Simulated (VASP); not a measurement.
Input of a VASP 6.6.1 run:

File POSCAR:

```
Ru
1.0
    3.3132333189      1.9128961486      5.8207818329
   -3.3132333189      1.9128961486      5.8207818329
    0.0000000000     -3.8257922971      5.8207818329
Ru
12
Direct
    0.0180782366      0.6366462150      0.0180782366
    0.0180782366      0.0180782366      0.6366462150
    0.6366462150      0.0180782366      0.0180782366
    0.9819217634      0.3633537850      0.9819217634
    0.3633537850      0.9819217634      0.9819217634
    0.9819217634      0.9819217634      0.3633537850
    0.2332455745      0.6087261173      0.2332455745
    0.2332455745      0.2332455745      0.6087261173
    0.6087261173      0.2332455745      0.2332455745
    0.7667544255      0.3912738827      0.7667544255
    0.3912738827      0.7667544255      0.7667544255
    0.7667544255      0.7667544255      0.3912738827
```

The input INCAR.step1:

```
SYSTEM = Ru
  PREC = Accurate
  ENCUT = 520
  ISMEAR = 0
  SIGMA = 0.1
  LREAL = .False.
  LASPH = .True.
  NELM = 60
  NBANDS = 96
  GGA = PE
  ALGO = Normal
  EDIFF = 1E-4
  LWAVE = .True.
  LCHARG = .False.
  KPAR = 4
```

The input INCAR.step2:

```
SYSTEM = Ru
  PREC = Accurate
  ENCUT = 520
  EDIFF = 1E-6
  ISMEAR = 0
  SIGMA = 0.1
  LREAL = .False.
  LASPH = .True.
  NELM = 60
  ALGO = Normal
  ISIF = 2
  LWAVE = .False.
  LCHARG = .True.
  METAGGA = R2SCAN
  LMIXTAU = .True.
  LVHAR = .True.
  NBANDS = 96
  ISTART = 1
  KPAR = 4
```

The input KPOINTS:

```
regular mesh
0
Gamma
  9 9 9
  0 0 0
```

Potentials or basis: VASP PAW PBE potentials, release 64 (Ru_pv).

The run is started by

```bash
$ cat potpaw_PBE.64/Ru_pv/POTCAR > POTCAR
$ cp INCAR.step1 INCAR
$ mpirun -np 4 vasp_std > vasp.out
$ cp INCAR.step2 INCAR
$ mpirun -np 4 vasp_std > vasp.out
```

(1) Estimate the largest force.

(2) Estimate the band gap on the k mesh.

Answers

(1) 0.155 eV/Å.

(2) zero (bands 84 and 85 overlap by 0.38 eV).

Caveat: the PAW data sets were made with another functional, which shifts forces and pressure a little.

The r2SCAN single point behind this (12 atoms in its input) took 23 min on 4 MPI ranks of Intel Xeon 6975P-C (Granite Rapids). The host was shared with other jobs.
